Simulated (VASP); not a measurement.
# Ta4N3 (Pm-3m) in VASP: single point with LDA

Aim: the single point of Ta4N3 with LDA.

Program: VASP 6.6.1. These are calculated values, not measurements. Logs are shortened: lines on timing, memory, paths and dates and some standing lists are left out, and cuts for length are marked.

## Step 1: The cell of the first run

Symmetry: Pm-3m, No. 221, cubic system. The conventional cell has a = 4.308 Å, b = 4.308 Å, c = 4.308 Å, α = 90.00°, β = 90.00°, γ = 90.00°. Within 2.8 Å of Ta (site symmetry m-3m) lie 6 N at 2.15 Å. Ta (site symmetry 4/mmm) has 4 N at 2.15 Å within 2.8 Å. Within 2.8 Å of N (site symmetry 4/mmm) lie 6 Ta at 2.15 Å.

## Step 2: Single point, LDA

Input file INCAR:

```
  PREC = Accurate
  ENCUT = 520
  EDIFF = 1E-6
  ISMEAR = 0
  SIGMA = 0.2
  LREAL = F
  LASPH = T
  NELM = 60
  ALGO = Normal
  ISIF = 2
  LWAVE = F
  LCHARG = F
  NBANDS = 72
```

Input file KPOINTS:

```
Automatic mesh
0
Gamma
  12 12 12
```

Input file POSCAR:

```
Ta4N3
1.0
    0.0000000000      4.3076013531      4.3076013531
    4.3076013531      0.0000000000      4.3076013531
    4.3076013531      4.3076013531      0.0000000000
Ta N
8 6
Direct
    0.0000000000      0.0000000000      0.0000000000
    0.0000000000      0.0000000000      0.5000000000
    0.0000000000      0.5000000000      0.0000000000
    0.0000000000      0.5000000000      0.5000000000
    0.5000000000      0.0000000000      0.0000000000
    0.5000000000      0.0000000000      0.5000000000
    0.5000000000      0.5000000000      0.0000000000
    0.5000000000      0.5000000000      0.5000000000
    0.2500000000      0.2500000000      0.7500000000
    0.2500000000      0.7500000000      0.2500000000
    0.2500000000      0.7500000000      0.7500000000
    0.7500000000      0.2500000000      0.2500000000
    0.7500000000      0.2500000000      0.7500000000
    0.7500000000      0.7500000000      0.2500000000
```

Potentials or basis: VASP PAW LDA potentials, release 64 (Ta_pv, N).

Launch:

```console
$ cat potpaw_LDA.64/Ta_pv/POTCAR potpaw_LDA.64/N/POTCAR > POTCAR
$ mpirun -np 1 vasp_std > vasp.out
```

OUTCAR:

```text
PREC = Accurate
   ENCUT = 520
   EDIFF = 1E-6
   ISMEAR = 0
   LREAL = F
   LASPH = T
   NELM = 60
   ISIF = 2

 ion  position               nearest neighbor table
   1  0.000  0.000  0.000-   9 2.15  10 2.15  11 2.15  12 2.15  13 2.15  14 2.15   2 3.05   3 3.05
                             5 3.05   2 3.05   4 3.05   6 3.05   3 3.05   4 3.05   7 3.05   5 3.05
   2  0.000  0.000  0.500-  10 2.15  11 2.15  12 2.15  13 2.15   4 3.05   6 3.05   1 3.05   1 3.05
                             3 3.05   5 3.05   3 3.05   4 3.05   8 3.05   5 3.05   6 3.05   8 3.05
   3  0.000  0.500  0.000-   9 2.15  11 2.15  12 2.15  14 2.15   4 3.05   7 3.05   1 3.05   2 3.05
                             4 3.05   8 3.05   1 3.05   2 3.05   5 3.05   5 3.05   7 3.05   8 3.05
   4  0.000  0.500  0.500-   9 2.15  10 2.15  13 2.15  14 2.15   3 3.05   8 3.05   2 3.05   1 3.05
                             3 3.05   7 3.05   1 3.05   2 3.05   6 3.05   6 3.05   7 3.05   8 3.05
   5  0.500  0.000  0.000-   9 2.15  10 2.15  13 2.15  14 2.15   6 3.05   7 3.05   1 3.05   2 3.05
                             6 3.05   8 3.05   3 3.05   7 3.05   8 3.05   1 3.05   2 3.05   3 3.05
   6  0.500  0.000  0.500-   9 2.15  11 2.15  12 2.15  14 2.15   5 3.05   8 3.05   2 3.05   1 3.05
                             5 3.05   7 3.05   4 3.05   7 3.05   8 3.05   1 3.05   2 3.05   4 3.05
   7  0.500  0.500  0.000-  10 2.15  11 2.15  12 2.15  13 2.15   5 3.05   8 3.05   3 3.05   4 3.05
                             6 3.05   8 3.05   1 3.05   5 3.05   6 3.05   1 3.05   3 3.05   4 3.05
   8  0.500  0.500  0.500-   9 2.15  10 2.15  11 2.15  12 2.15  13 2.15  14 2.15   4 3.05   6 3.05
                             7 3.05   3 3.05   5 3.05   7 3.05   2 3.05   5 3.05   6 3.05   2 3.05
   9  0.250  0.250  0.750-   1 2.15   3 2.15   4 2.15   5 2.15   6 2.15   8 2.15
  10  0.250  0.750  0.250-   1 2.15   2 2.15   4 2.15   5 2.15   7 2.15   8 2.15
  11  0.250  0.750  0.750-   1 2.15   2 2.15   3 2.15   6 2.15   7 2.15   8 2.15
  12  0.750  0.250  0.250-   1 2.15   2 2.15   3 2.15   6 2.15   7 2.15   8 2.15
  13  0.750  0.250  0.750-   1 2.15   2 2.15   4 2.15   5 2.15   7 2.15   8 2.15
  14  0.750  0.750  0.250-   1 2.15   3 2.15   4 2.15   5 2.15   6 2.15   8 2.15

  LATTYP: Found a face centered cubic cell.
 ALAT       =     8.6152027062

  Lattice vectors:

 A1 = (   0.0000000000,   4.3076013531,   4.3076013531)
 A2 = (   4.3076013531,   0.0000000000,   4.3076013531)
 A3 = (   4.3076013531,   4.3076013531,   0.0000000000)

Analysis of symmetry for initial positions (statically):
=====================================================================
 Subroutine PRICEL returns following result:

  LATTYP: Found a simple cubic cell.
 ALAT       =     4.3076013531

  Lattice vectors:

 A1 = (  -4.3076013531,   0.0000000000,   0.0000000000)
 A2 = (   0.0000000000,   0.0000000000,   4.3076013531)
 A3 = (   0.0000000000,   4.3076013531,   0.0000000000)

   2 primitive cells build up your supercell.

 Routine SETGRP: Setting up the symmetry group for a
 face centered cubic supercell.

 Subroutine GETGRP returns: Found 48 space group operations
 (whereof 48 operations were pure point group operations)
 out of a pool of 48 trial point group operations.

The static configuration has the point symmetry O_h .

Analysis of symmetry for dynamics (positions and initial velocities):
=====================================================================
 Subroutine PRICEL returns following result:

  LATTYP: Found a simple cubic cell.
 ALAT       =     4.3076013531

  Lattice vectors:

 A1 = (  -4.3076013531,   0.0000000000,   0.0000000000)
 A2 = (   0.0000000000,   0.0000000000,   4.3076013531)
 A3 = (   0.0000000000,   4.3076013531,   0.0000000000)

   2 primitive cells build up your supercell.

 Routine SETGRP: Setting up the symmetry group for a
 face centered cubic supercell.

 Subroutine GETGRP returns: Found 48 space group operations
 (whereof 48 operations were pure point group operations)
 out of a pool of 48 trial point group operations.

The dynamic configuration has the point symmetry O_h .

 Subroutine INISYM returns: Found 48 space group operations
 (whereof 48 operations are pure point group operations),
 and found     2 'primitive' translations

----------------------------------------------------------------------------------------

                                     Primitive cell

  volume of cell :      79.9294

[... 45 lines left out ...]
  Shift w.r.t. Gamma in fractional coordinates (k-lattice)
     0.000000000  0.000000000  0.000000000

 Subroutine IBZKPT returns following result:
 ===========================================

 Found     72 irreducible k-points:

 Following reciprocal coordinates:
            Coordinates               Weight
  0.000000  0.000000  0.000000      1.000000
  0.083333  0.000000  0.000000      8.000000
  0.166667  0.000000  0.000000      8.000000
  0.250000  0.000000  0.000000      8.000000
  0.333333  0.000000  0.000000      8.000000
  0.416667  0.000000  0.000000      8.000000
[... 16 lines left out ...]
  0.500000  0.166667  0.000000     24.000000
 -0.416667  0.166667  0.000000     24.000000
 [... further k-points ...]
   k-points           NKPTS =     72   k-points in BZ     NKDIM =     72   number of bands    NBANDS=     72
   number of dos      NEDOS =    301   number of ions     NIONS =     14
   total plane-waves  NPLWV = 110592
   dimension x,y,z NGX =    48 NGY =   48 NGZ =   48
   dimension x,y,z NGXF=    96 NGYF=   96 NGZF=   96
   ions per type =               8   6
   NGX,Y,Z   is equivalent  to a cutoff of  13.10, 13.10, 13.10 a.u.
   NGXF,Y,Z  is equivalent  to a cutoff of  26.20, 26.20, 26.20 a.u.
 SYSTEM =  unknown system
   PREC   = accura    normal or accurate (medium, high low for compatibility)
   ISTART =      0    job   : 0-new  1-cont  2-samecut
   ICHARG =      2    charge: 1-file 2-atom 10-const
   ISPIN  =      1    spin polarized calculation?
   LNONCOLLINEAR =      F non collinear calculations
   LSORBIT =      F    spin-orbit coupling
   LASPH  =      T    aspherical Exc in radial PAW
   ENCUT  =  520.0 eV  38.22 Ry    6.18 a.u.  11.33 11.33 11.33*2*pi/ulx,y,z
   NELM   =     60;   NELMIN=  2; NELMDL= -5     # of ELM steps
   EDIFF  = 0.1E-05   stopping-criterion for ELM
   LREAL  =      F    real-space projection
   EDIFFG = 0.1E-04   stopping-criterion for IOM
   NSW    =      0    number of steps for IOM
   IBRION =     -1    ionic relax: 0-MD 1-quasi-New 2-CG
   NFREE  =      0    steps in history (QN), initial steepest desc. (CG)
   ISIF   =      2    stress and relaxation
   ISYM   =      2    0-nonsym 1-usesym 2-fastsym
   POTIM  = 0.5000    time-step for ionic-motion
   TEBEG  =    0.0;   TEEND  =   0.0 temperature during run
   PSTRESS=    0.0 pullay stress
   NELECT =     118.0000    total number of electrons
   NUPDOWN=      -1.0000    fix difference up-down
   EMIN   =  10.00;   EMAX   =-10.00  energy-range for DOS
   EFERMI =   0.00;   METHOD = LEGACY
   ISMEAR =     0;   SIGMA  =   0.20  broadening in eV -4-tet -1-fermi 0-gaus
   EFERMI_NEDOS =   21; number of points for ismear=-14 and -15
   IALGO  =     38    algorithm
   IMIX   =      4    mixing-type and parameters
     AMIX     =   0.40;   BMIX     =  1.00
     AMIX_MAG =   1.60;   BMIX_MAG =  1.00
  volume/ion in A,a.u.               =      11.42        77.06
  Fermi-wavevector in a.u.,A,eV,Ry     =   1.479528  2.795903 29.783215  2.189005
  Thomas-Fermi vector in A             =   2.593675
   LORBIT       =      0    0 simple, 1 ext, 2 COOP (PROOUT), +10 PAW based schemes
   GGA     = CA    functional components
   LHFCALC =     F    Hartree Fock is set to
   AEXX    =    0.0000 exact exchange contribution
   IVDW    =     0    specifies the selected vdW correction
   LEPSILON=     F    determine dielectric tensor
   LRPA    =     F    only Hartree local field effects (RPA)
 non-spin polarized calculation
 Gauss-broadening in eV      SIGMA  =   0.20
  energy-cutoff  :      520.00
  volume of cell :      159.86
 maximum number of plane-waves:      4336
 NGX is ok and might be reduce to    48

 number of electron     117.9999988 magnetization

 Free energy of the ion-electron system (eV)
  ---------------------------------------------------
  ext. energy  EPLUGINS =         0.00000000
  ---------------------------------------------------
  free energy    TOTEN  =      -172.88771203 eV

  energy without entropy =     -172.78003238  energy(sigma->0) =     -172.83387221

 E-fermi :   8.4653     XC(G=0): -13.5786

 val. band max:        8.4651337818   @ k =   0.5000   0.3333   0.0000
 cond. band min:       8.4724653688   @ k =  -0.4167   0.0833   0.0000
 fundamental gap:      0.0073315870
 Fermi energy:         8.4653090000

 k-point     1 :       0.0000    0.0000    0.0000
  band No.  band energies     occupation
      1     -27.6452      2.00000
      2     -27.6452      2.00000
      3     -27.6452      2.00000
      4     -27.4811      2.00000
      5     -27.4811      2.00000
      6     -27.4811      2.00000
[... 1765 lines left out ...]
     70      11.6080      0.00000
     71      11.6722      0.00000

 [... further k-points ...]

 [bands above 71 left out]

------------------------ aborting loop because EDIFF is reached ----------------------------------------

  FORCE on cell =-STRESS in cart. coord.  units (eV):
  Direction    XX          YY          ZZ          XY          YZ          ZX
  --------------------------------------------------------------------------------------
  -------------------------------------------------------------------------------------
  Total        1.7775428      1.7775428      1.7775428      0.0000000      0.0000000      0.0000000
  in kB       17.8153412     17.8153412     17.8153412      0.0000000      0.0000000      0.0000000
  external PRESSURE =      17.8153412 kB  Pullay stress =       0.0000000 kB

 VOLUME and BASIS-vectors are now :
 -----------------------------------------------------------------------------
  energy-cutoff  :      520.00
  volume of cell :      159.86
      direct lattice vectors                 reciprocal lattice vectors
     0.000000000  4.307601353  4.307601353    -0.116073879  0.116073879  0.116073879
     4.307601353  0.000000000  4.307601353     0.116073879 -0.116073879  0.116073879
     4.307601353  4.307601353  0.000000000     0.116073879  0.116073879 -0.116073879

 POSITION                                       TOTAL-FORCE (eV/Angst)
 -----------------------------------------------------------------------------------
      0.00000      0.00000      0.00000        -0.000000      0.000000     -0.000000
      2.15380      2.15380      0.00000         0.000000     -0.000000      0.000000
      2.15380      0.00000      2.15380         0.000000     -0.000000      0.000000
      4.30760      2.15380      2.15380         0.000000      0.000000     -0.000000
      0.00000      2.15380      2.15380        -0.000000     -0.000000      0.000000
      2.15380      4.30760      2.15380        -0.000000     -0.000000     -0.000000
      2.15380      2.15380      4.30760        -0.000000      0.000000     -0.000000
      4.30760      4.30760      4.30760        -0.000000     -0.000000      0.000000
      4.30760      4.30760      2.15380        -0.000000      0.000000     -0.000000
      4.30760      2.15380      4.30760         0.000000      0.000000     -0.000000
      6.46140      4.30760      4.30760        -0.000000     -0.000000      0.000000
      2.15380      4.30760      4.30760        -0.000000     -0.000000      0.000000
      4.30760      6.46140      4.30760        -0.000000      0.000000     -0.000000
      4.30760      4.30760      6.46140        -0.000000      0.000000     -0.000000
 -----------------------------------------------------------------------------------
    total drift:                                0.000000     -0.000000     -0.000000

  FREE ENERGIE OF THE ION-ELECTRON SYSTEM (eV)
  ---------------------------------------------------
  free  energy   TOTEN  =      -172.8877120303 eV

  energy  without entropy=     -172.7800323837  energy(sigma->0) =     -172.83387221
```

It took 16 min on 1 thread of Intel Xeon 8259CL, shared host; peak memory 0.66 GiB.

What came out:

* Free energy: -172.8877 eV
* Pressure: 1.8 GPa
* Band gap on the k mesh: zero (bands 59 and 60 overlap by 1.05 eV)

Caveat: spin-orbit coupling is left out, which moves the levels of the heavy elements.
